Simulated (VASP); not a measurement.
# K3HF4 (Pm-3m) in VASP: single point with PBE

Aim: the single point of K3HF4 with PBE.

All numbers are computed with VASP 6.6.1; they aren't measurements. Logs are shortened: lines on timing, memory, paths and dates and some standing lists are left out, and cuts for length are marked.

## Step 1: The cell of the first run

It takes space group Pm-3m (No. 221, cubic). Conventional cell: a = 5.224 Å, b = 5.224 Å, c = 5.224 Å, α = 90.00°, β = 90.00°, γ = 90.00°. K (site symmetry 4/mmm) has 6 F at 2.61 Å within 3.4 Å. H (site symmetry m-3m) has 6 F at 2.61 Å within 3.4 Å. F (site symmetry 4/mmm) has 4 K at 2.61 Å and 2 H at 2.61 Å within 3.4 Å. Within 3.4 Å of F (site symmetry m-3m) lie 6 K at 2.61 Å.

The cell was generated, and may not be a known phase.

## Step 2: Single point, PBE

File INCAR:

```
SYSTEM = K3HF4
  PREC = Accurate
  ENCUT = 600
  EDIFF = 1E-6
  ISMEAR = 0
  SIGMA = 0.15
  LREAL = .False.
  LASPH = .True.
  NELM = 120
  ALGO = Normal
  ISIF = 2
  LWAVE = .False.
  LCHARG = .False.
  GGA = PE
  NBANDS = 38
  GGA_COMPAT = .False.
```

File KPOINTS:

```
regular mesh
0
Gamma
  3 3 3
  0 0 0
```

File POSCAR:

```
K3HF4
1.0
    5.2239509768      0.0000000000      0.0000000000
    0.0000000000      5.2239509768      0.0000000000
    0.0000000000      0.0000000000      5.2239509768
K H F
3 1 4
Direct
    0.0000000000      0.5000000000      0.5000000000
    0.5000000000      0.0000000000      0.5000000000
    0.5000000000      0.5000000000      0.0000000000
    0.0000000000      0.0000000000      0.0000000000
    0.5000000000      0.0000000000      0.0000000000
    0.5000000000      0.5000000000      0.5000000000
    0.0000000000      0.0000000000      0.5000000000
    0.0000000000      0.5000000000      0.0000000000
```

Potentials or basis: VASP PAW PBE potentials, release 64 (K_sv, H, F).

The run is started by

```sh
> cat potpaw_PBE.64/K_sv/POTCAR potpaw_PBE.64/H/POTCAR potpaw_PBE.64/F/POTCAR > POTCAR
> mpirun -np 1 vasp_std > vasp.out
```

OUTCAR:

```text
SYSTEM = K3HF4
   PREC = Accurate
   ENCUT = 600
   EDIFF = 1E-6
   ISMEAR = 0
   LREAL = .False.
   LASPH = .True.
   NELM = 120
   ISIF = 2
   GGA = PE

 ion  position               nearest neighbor table
   1  0.000  0.500  0.500-   6 2.61   7 2.61   8 2.61   8 2.61   7 2.61   6 2.61   3 3.69   2 3.69
                             2 3.69   2 3.69   3 3.69   3 3.69   3 3.69   2 3.69
   2  0.500  0.000  0.500-   5 2.61   6 2.61   7 2.61   5 2.61   6 2.61   7 2.61   3 3.69   1 3.69
                             3 3.69   1 3.69   3 3.69   1 3.69   3 3.69   1 3.69
   3  0.500  0.500  0.000-   5 2.61   6 2.61   8 2.61   6 2.61   5 2.61   8 2.61   2 3.69   2 3.69
                             2 3.69   1 3.69   2 3.69   1 3.69   1 3.69   1 3.69
   4  0.000  0.000  0.000-
   5  0.500  0.000  0.000-   2 2.61   3 2.61   2 2.61   3 2.61
   6  0.500  0.500  0.500-   1 2.61   2 2.61   3 2.61   3 2.61   2 2.61   1 2.61
   7  0.000  0.000  0.500-   1 2.61   2 2.61   1 2.61   2 2.61
   8  0.000  0.500  0.000-   1 2.61   3 2.61   1 2.61   3 2.61

  LATTYP: Found a simple cubic cell.
 ALAT       =     5.2239509768

  Lattice vectors:

 A1 = (   5.2239509768,   0.0000000000,   0.0000000000)
 A2 = (   0.0000000000,   5.2239509768,   0.0000000000)
 A3 = (   0.0000000000,   0.0000000000,   5.2239509768)

Analysis of symmetry for initial positions (statically):
=====================================================================
 Subroutine PRICEL returns:
 Original cell was already a primitive cell.

 Routine SETGRP: Setting up the symmetry group for a
 simple cubic supercell.

 Subroutine GETGRP returns: Found 48 space group operations
 (whereof 48 operations were pure point group operations)
 out of a pool of 48 trial point group operations.

The static configuration has the point symmetry O_h .

Analysis of symmetry for dynamics (positions and initial velocities):
=====================================================================
 Subroutine PRICEL returns:
 Original cell was already a primitive cell.

 Routine SETGRP: Setting up the symmetry group for a
 simple cubic supercell.

 Subroutine GETGRP returns: Found 48 space group operations
 (whereof 48 operations were pure point group operations)
 out of a pool of 48 trial point group operations.

The dynamic configuration has the point symmetry O_h .

 Subroutine INISYM returns: Found 48 space group operations
 (whereof 48 operations are pure point group operations),
 and found     1 'primitive' translations

[... 90 lines left out ...]
   NFREE  =      0    steps in history (QN), initial steepest desc. (CG)
   ISIF   =      2    stress and relaxation
   ISYM   =      2    0-nonsym 1-usesym 2-fastsym
   POTIM  = 0.5000    time-step for ionic-motion
   TEBEG  =    0.0;   TEEND  =   0.0 temperature during run
   PSTRESS=    0.0 pullay stress
   NELECT =      56.0000    total number of electrons
   NUPDOWN=      -1.0000    fix difference up-down
   EMIN   =  10.00;   EMAX   =-10.00  energy-range for DOS
   EFERMI =   0.00;   METHOD = LEGACY
   ISMEAR =     0;   SIGMA  =   0.15  broadening in eV -4-tet -1-fermi 0-gaus
   EFERMI_NEDOS =   21; number of points for ismear=-14 and -15
   IALGO  =     38    algorithm
   IMIX   =      4    mixing-type and parameters
     AMIX     =   0.40;   BMIX     =  1.00
     AMIX_MAG =   1.60;   BMIX_MAG =  1.00
  volume/ion in A,a.u.               =      17.82       120.26
  Fermi-wavevector in a.u.,A,eV,Ry     =   1.198961  2.265708 19.558479  1.437508
  Thomas-Fermi vector in A             =   2.334836
   LORBIT       =      0    0 simple, 1 ext, 2 COOP (PROOUT), +10 PAW based schemes
   GGA     = PE    functional components
   LHFCALC =     F    Hartree Fock is set to
   AEXX    =    0.0000 exact exchange contribution
   IVDW    =     0    specifies the selected vdW correction
   LEPSILON=     F    determine dielectric tensor
   LRPA    =     F    only Hartree local field effects (RPA)
 non-spin polarized calculation
 Gauss-broadening in eV      SIGMA  =   0.15
  energy-cutoff  :      600.00
  volume of cell :      142.56
 maximum number of plane-waves:      4769
 NGX is ok and might be reduce to    42

 number of electron      56.0000004 magnetization

 Free energy of the ion-electron system (eV)
  ---------------------------------------------------
  ext. energy  EPLUGINS =         0.00000000
  ---------------------------------------------------
  free energy    TOTEN  =       -28.25072058 eV

  energy without entropy =      -28.23477455  energy(sigma->0) =      -28.24274756

 E-fermi :  -3.3259     XC(G=0):  -8.1485

 val. band max:       -3.3951780400   @ k =   0.0000   0.0000   0.0000
 cond. band min:      -2.7013013047   @ k =   0.3333   0.0000   0.0000
 fundamental gap:      0.6938767354
 Fermi energy:        -3.3258762392

 k-point     1 :       0.0000    0.0000    0.0000
  band No.  band energies     occupation
      1     -29.1304      2.00000
      2     -29.0101      2.00000
      3     -29.0101      2.00000
      4     -22.4788      2.00000
      5     -22.4610      2.00000
      6     -22.4610      2.00000
[... 153 lines left out ...]
     37       7.9590      0.00000
     38       8.9865      0.00000

------------------------ aborting loop because EDIFF is reached ----------------------------------------

  FORCE on cell =-STRESS in cart. coord.  units (eV):
  Direction    XX          YY          ZZ          XY          YZ          ZX
  --------------------------------------------------------------------------------------
  -------------------------------------------------------------------------------------
  Total        0.1721361      0.1721361      0.1721361     -0.0000000      0.0000000     -0.0000000
  in kB        1.9345737      1.9345737      1.9345737     -0.0000000      0.0000000     -0.0000000
  external PRESSURE =       1.9345737 kB  Pullay stress =       0.0000000 kB

 VOLUME and BASIS-vectors are now :
 -----------------------------------------------------------------------------
  energy-cutoff  :      600.00
  volume of cell :      142.56
      direct lattice vectors                 reciprocal lattice vectors
     5.223950977  0.000000000  0.000000000     0.191425992  0.000000000  0.000000000
     0.000000000  5.223950977  0.000000000     0.000000000  0.191425992  0.000000000
     0.000000000  0.000000000  5.223950977     0.000000000  0.000000000  0.191425992

 POSITION                                       TOTAL-FORCE (eV/Angst)
 -----------------------------------------------------------------------------------
      0.00000      2.61198      2.61198         0.000000      0.000000      0.000000
      2.61198      0.00000      2.61198         0.000000      0.000000      0.000000
      2.61198      2.61198      0.00000         0.000000      0.000000      0.000000
      0.00000      0.00000      0.00000         0.000000      0.000000      0.000000
      2.61198      0.00000      0.00000         0.000000      0.000000      0.000000
      2.61198      2.61198      2.61198         0.000000      0.000000      0.000000
      0.00000      0.00000      2.61198         0.000000      0.000000      0.000000
      0.00000      2.61198      0.00000         0.000000      0.000000      0.000000
 -----------------------------------------------------------------------------------
    total drift:                                0.000000      0.000000     -0.000000

  FREE ENERGIE OF THE ION-ELECTRON SYSTEM (eV)
  ---------------------------------------------------
  free  energy   TOTEN  =       -28.2507205769 eV

  energy  without entropy=      -28.2347745527  energy(sigma->0) =      -28.24274756
```

OSZICAR:

```text
N       E                     dE             d eps       ncg     rms          rms(c)
DAV:   1     0.507914274251E+03    0.50791E+03   -0.30340E+04   304   0.152E+03
DAV:   2     0.352594535124E+01   -0.50439E+03   -0.48730E+03   376   0.419E+02
DAV:   3    -0.310044099482E+02   -0.34530E+02   -0.34389E+02   376   0.103E+02
DAV:   4    -0.345377306308E+02   -0.35333E+01   -0.35265E+01   546   0.178E+01
DAV:   5    -0.345633574018E+02   -0.25627E-01   -0.25626E-01   384   0.199E+00    0.138E+01
DAV:   6    -0.285827236065E+02    0.59806E+01   -0.21647E+01   346   0.225E+01    0.877E+00
DAV:   7    -0.283119525369E+02    0.27077E+00   -0.17573E+00   368   0.669E+00    0.436E+00
DAV:   8    -0.283026966996E+02    0.92558E-02   -0.40219E-01   368   0.265E+00    0.255E+00
DAV:   9    -0.282393288773E+02    0.63368E-01   -0.75916E-02   386   0.136E+00    0.654E-01
DAV:  10    -0.282496798728E+02   -0.10351E-01   -0.19545E-02   346   0.726E-01    0.314E-01
DAV:  11    -0.282502879115E+02   -0.60804E-03   -0.28158E-03   424   0.311E-01    0.206E-01
DAV:  12    -0.282523981320E+02   -0.21102E-02   -0.14643E-03   350   0.218E-01    0.316E-01
DAV:  13    -0.282509479037E+02    0.14502E-02   -0.28056E-04   366   0.868E-02    0.123E-01
DAV:  14    -0.282507305070E+02    0.21740E-03   -0.14326E-04   370   0.582E-02    0.339E-02
DAV:  15    -0.282507210222E+02    0.94848E-05   -0.29781E-05   356   0.240E-02    0.646E-03
DAV:  16    -0.282507205769E+02    0.44531E-06   -0.19571E-06   314   0.698E-03
   1 F= -.28250721E+02 E0= -.28242748E+02  d E =-.159460E-01
```

stdout:

```text
POSCAR found type information on POSCAR K H F
 POSCAR found :  3 types and       8 ions
 scaLAPACK will be used
 LDA part: xc-table for (Slater+PW92), standard interpolation
 POSCAR, INCAR and KPOINTS ok, starting setup
 FFT: planning ... GRIDC
 FFT: planning ... GRID_SOFT
 FFT: planning ... GRID
 WAVECAR not read
 entering main loop
```

Run time: 66 s. Hardware: 1 thread of Intel Xeon 8481C, shared host; peak memory 0.25 GiB.

What came out:

```yaml
Free_energy: -28.2507 eV
Pressure: 0.2 GPa
Band_gap_on_the_k_mesh: 0.11 eV
```

Caveat: the smearing spreads over this small gap; semilocal functionals underestimate gaps, and a narrow one can read as zero.

The gap in the log of VASP goes by the Fermi energy; the results here count the filled bands.